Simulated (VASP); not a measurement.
# AlCo (Pm-3m) in VASP: vibrations by perturbation theory with PBE

Aim: the vibrations by perturbation theory of AlCo with PBE.

Everything below comes from runs of VASP 6.6.1. Logs are shortened: lines on timing, memory, paths and dates and some standing lists are left out, and cuts for length are marked.

**1. The cell of the first run**

It takes space group Pm-3m (No. 221, cubic). The conventional cell has a = 2.854 Å, b = 2.854 Å, c = 2.854 Å, α = 90.00°, β = 90.00°, γ = 90.00°. Al (site symmetry m-3m) has 8 Co at 2.47 Å and 6 Al at 2.85 Å within 3.3 Å. Within 3.3 Å of Co (site symmetry m-3m) lie 8 Al at 2.47 Å and 6 Co at 2.85 Å.

**2. Vibrations by perturbation theory, PBE**

INCAR

```
SYSTEM = AlCo
PREC = Accurate
ENCUT = 520
EDIFF = 1E-8
ISMEAR = -1
SIGMA = 0.15
LREAL = .False.
LASPH = .True.
NELM = 60
ALGO = Normal
ISIF = 2
LWAVE = .False.
LCHARG = .True.
GGA = PE
NBANDS = 13
IBRION = 8
NSW = 1
```

KPOINTS

```
regular mesh
0
Gamma
  20 20 20
  0 0 0
```

POSCAR

```
AlCo
1.0
    2.8541810362      0.0000000000      0.0000000000
    0.0000000000      2.8541810362      0.0000000000
    0.0000000000      0.0000000000      2.8541794786
Al Co
1 1
Direct
    0.5000000000      0.5000000000      0.5000000000
    0.0000000000      0.0000000000      0.0000000000
```

Potentials or basis: VASP PAW PBE potentials, release 64 (Al, Co).

On the command line:

```sh
cat potpaw_PBE.64/Al/POTCAR potpaw_PBE.64/Co/POTCAR > POTCAR
mpirun -np 1 vasp_std > vasp.out
```

OUTCAR:

```text
SYSTEM = AlCo
   PREC = Accurate
   ENCUT = 520
   EDIFF = 1E-8
   ISMEAR = -1
   LREAL = .False.
   LASPH = .True.
   NELM = 60
   ISIF = 2
   GGA = PE
   IBRION = 8
   NSW = 1

 ion  position               nearest neighbor table
   1  0.500  0.500  0.500-   2 2.47   2 2.47   2 2.47   2 2.47   2 2.47   2 2.47   2 2.47   2 2.47

   2  0.000  0.000  0.000-   1 2.47   1 2.47   1 2.47   1 2.47   1 2.47   1 2.47   1 2.47   1 2.47

  LATTYP: Found a simple cubic cell.
 ALAT       =     2.8541810362

  Lattice vectors:

 A1 = (   2.8541810362,   0.0000000000,   0.0000000000)
 A2 = (   0.0000000000,   2.8541810362,   0.0000000000)
 A3 = (   0.0000000000,   0.0000000000,   2.8541794786)

Analysis of symmetry for initial positions (statically):
=====================================================================
 Subroutine PRICEL returns:
 Original cell was already a primitive cell.

 Routine SETGRP: Setting up the symmetry group for a
 simple cubic supercell.

 Subroutine GETGRP returns: Found 48 space group operations
 (whereof 48 operations were pure point group operations)
 out of a pool of 48 trial point group operations.

The static configuration has the point symmetry O_h .

Analysis of symmetry for dynamics (positions and initial velocities):
=====================================================================
 Subroutine PRICEL returns:
 Original cell was already a primitive cell.

 Routine SETGRP: Setting up the symmetry group for a
 simple cubic supercell.

 Subroutine GETGRP returns: Found 48 space group operations
 (whereof 48 operations were pure point group operations)
 out of a pool of 48 trial point group operations.

The dynamic configuration has the point symmetry O_h .

 Subroutine INISYM returns: Found 48 space group operations
 (whereof 48 operations are pure point group operations),
 and found     1 'primitive' translations

----------------------------------------------------------------------------------------

                                     Primitive cell

  volume of cell :      23.2511

  direct lattice vectors                    reciprocal lattice vectors
     2.854181036  0.000000000  0.000000000     0.350363200  0.000000000  0.000000000
     0.000000000  2.854181036  0.000000000     0.000000000  0.350363200  0.000000000
     0.000000000  0.000000000  2.854179479     0.000000000  0.000000000  0.350363391

  length of vectors
     2.854181036  2.854181036  2.854179479     0.350363200  0.350363200  0.350363391

  position of ions in fractional coordinates (direct lattice)
     0.500000000  0.500000000  0.500000000
     0.000000000  0.000000000  0.000000000

  ion indices of the primitive-cell ions
   primitive index   ion index
                 1           1
                 2           2

----------------------------------------------------------------------------------------

 KPOINTS: regular mesh

Automatic generation of k-mesh.
 Grid dimensions read from file:
 generate k-points for:   20   20   20

 Generating k-lattice:

  Cartesian coordinates                     Fractional coordinates (reciprocal lattice)
     0.017518160  0.000000000  0.000000000     0.050000000  0.000000000  0.000000000
     0.000000000  0.017518160  0.000000000     0.000000000  0.050000000  0.000000000
     0.000000000  0.000000000  0.017518170     0.000000000  0.000000000  0.050000000

  Length of vectors
     0.017518160  0.017518160  0.017518170

  Shift w.r.t. Gamma in fractional coordinates (k-lattice)
     0.000000000  0.000000000  0.000000000

 Subroutine IBZKPT returns following result:
 ===========================================

 Found    286 irreducible k-points:

 Following reciprocal coordinates:
            Coordinates               Weight
  0.000000  0.000000  0.000000      1.000000
[... 81 lines left out ...]

 number of electron      12.0000000 magnetization

 Free energy of the ion-electron system (eV)
  ---------------------------------------------------
  ext. energy  EPLUGINS =         0.00000000
  ---------------------------------------------------
  free energy    TOTEN  =       -12.02177607 eV

  energy without entropy =      -11.95148980  energy(sigma->0) =      -11.98663293

 E-fermi :  10.4326     XC(G=0): -12.2437

 val. band max:       10.4234597270   @ k =   0.5000   0.4000   0.0500
 cond. band min:      10.4398964952   @ k =   0.4000   0.4000   0.4000
 fundamental gap:      0.0164367682
 Fermi energy:        10.4326115845

 k-point     1 :       0.0000    0.0000    0.0000
  band No.  band energies     occupation
      1      -0.5286      2.00000
      2       7.5779      2.00000
      3       7.5779      2.00000
      4       9.6793      1.98691
      5       9.6793      1.98691
      6       9.6793      1.98691
      7      16.4592      0.00000
      8      16.4592      0.00000
      9      16.4592      0.00000
     10      19.2329      0.00000
     11      19.2329      0.00000
     12      25.5842      0.00000
     13      32.0807      0.00000
[... 354 lines left out ...]
  band No.  band energies     occupation
      1       0.4037      2.00000
      2       7.4397      2.00000
      3       7.7646      2.00000
      4       9.2120      1.99942
      5       9.3517      1.99852
      6       9.6292      1.99060
      7      13.0090      0.00000
      8      15.8350      0.00000
      9      17.6997      0.00000
     10      20.0738      0.00000
     11      23.1018      0.00000
     12      26.1689      0.00000
     13      27.9918      0.00000

 [... further k-points ...]

------------------------ aborting loop because EDIFF is reached ----------------------------------------

  FORCE on cell =-STRESS in cart. coord.  units (eV):
  Direction    XX          YY          ZZ          XY          YZ          ZX
  --------------------------------------------------------------------------------------
  -------------------------------------------------------------------------------------
  Total       -0.0093047     -0.0093047     -0.0093047      0.0000000     -0.0000000      0.0000000
  in kB       -0.6411653     -0.6411653     -0.6411646      0.0000000     -0.0000000      0.0000000
  external PRESSURE =      -0.6411650 kB  Pullay stress =       0.0000000 kB

 VOLUME and BASIS-vectors are now :
 -----------------------------------------------------------------------------
  energy-cutoff  :      520.00
  volume of cell :       23.25
      direct lattice vectors                 reciprocal lattice vectors
     2.854181036  0.000000000  0.000000000     0.350363200  0.000000000  0.000000000
     0.000000000  2.854181036  0.000000000     0.000000000  0.350363200  0.000000000
     0.000000000  0.000000000  2.854179479     0.000000000  0.000000000  0.350363391

 POSITION                                       TOTAL-FORCE (eV/Angst)
 -----------------------------------------------------------------------------------
      1.42709      1.42709      1.42709         0.000000      0.000000      0.000000
      0.00000      0.00000      0.00000         0.000000      0.000000      0.000000
 -----------------------------------------------------------------------------------
    total drift:                                0.000000      0.000000      0.000000

  FREE ENERGIE OF THE ION-ELECTRON SYSTEM (eV)
  ---------------------------------------------------
  free  energy   TOTEN  =       -12.0217760692 eV

  energy  without entropy=      -11.9514897996  energy(sigma->0) =      -11.98663293

[... ionic steps 2 to 3 ...]

--------------------------------------- Ionic step        4  -------------------------------------------

------------------------ aborting loop because EDIFF is reached ----------------------------------------

[... ionic steps 5 to 6 ...]

--------------------------------------- Ionic step        7  -------------------------------------------

 Free energy of the ion-electron system (eV)
  ---------------------------------------------------
  ---------------------------------------------------
  free energy    TOTEN  =        -0.16759874 eV

  energy without entropy =       -0.16759874

------------------------ aborting loop because EDIFF is reached ----------------------------------------

 INTERNAL STRAIN TENSOR  FOR ION    2  DIRECTION 1   (eV/Angst):
 -----------------------------------------------------------------------------
     0.02699  0.00000  0.00000
     0.00000  0.01120 -0.00000
     0.00000  0.00000  0.01120

 INTERNAL STRAIN TENSOR FOR ION    2 for displacements in x,y,z  (eV/Angst):
          X           Y           Z          XY          YZ          ZX
  --------------------------------------------------------------------------------
  x     0.00000     0.00000     0.00000     0.00000     0.00000     0.00000
  y     0.00000     0.00000     0.00000     0.00000     0.00000     0.00000
  z     0.00000     0.00000     0.00000     0.00000     0.00000     0.00000

 SECOND DERIVATIVES (NOT SYMMETRIZED)
 ------------------------------------
               1X          1Y          1Z          2X          2Y          2Z
  1X    -7.226438    0.000000   -0.000000    7.226438   -0.000000    0.000000
  1Y     0.000000   -7.226438   -0.000000   -0.000000    7.226438    0.000000
  1Z    -0.000000   -0.000000   -7.226430    0.000000    0.000000    7.226430
  2X     7.224722    0.000000    0.000000   -7.224722   -0.000000   -0.000000
  2Y    -0.000000    7.224722    0.000000    0.000000   -7.224722   -0.000000
  2Z    -0.000000    0.000000    7.224714    0.000000   -0.000000   -7.224714

 Eigenvectors and eigenvalues of the dynamical matrix
 ----------------------------------------------------

   1 f  =    9.768330 THz    61.376230 2PiTHz  325.836428 cm-1    40.398550 meV
             X         Y         Z           dx          dy          dz
      1.427091  1.427091  1.427090     0.828254   -0.000000    0.000000
      0.000000  0.000000  0.000000    -0.560353   -0.000000    0.000000
[... 21 lines left out ...]
   6 f/i=    0.000538 THz     0.003382 2PiTHz    0.017956 cm-1     0.002226 meV
             X         Y         Z           dx          dy          dz
      1.427091  1.427091  1.427090     0.559524   -0.030475    0.000000
      0.000000  0.000000  0.000000     0.827028   -0.045045    0.000000

--------------------------------------------------------------------------------------------------------

 ELASTIC MODULI CONTR FROM IONIC RELAXATION (kBar)
 Direction    XX          YY          ZZ          XY          YZ          ZX
 --------------------------------------------------------------------------------
 XX           0.0000      0.0000      0.0000      0.0000      0.0000      0.0000
 YY           0.0000      0.0000      0.0000      0.0000      0.0000      0.0000
 ZZ           0.0000      0.0000      0.0000      0.0000      0.0000      0.0000
 XY           0.0000      0.0000      0.0000      0.0000      0.0000      0.0000
 YZ           0.0000      0.0000      0.0000      0.0000      0.0000      0.0000
 ZX           0.0000      0.0000      0.0000      0.0000      0.0000      0.0000
 --------------------------------------------------------------------------------
```

Run time: 6.5 min. Hardware: 1 thread of Intel Xeon Platinum 8375C at 2.90GHz (Ice Lake), shared host; peak memory 0.55 GiB.

What came out:

* Highest phonon frequency at Γ: 326 cm⁻¹

Phonon frequencies in cm⁻¹ (negative: imaginary):
```csv
q point,frequencies
"(0.000, 0.000, 0.000)",0 0 0 326 326 326
```

Caveat: the run has no spin polarisation.
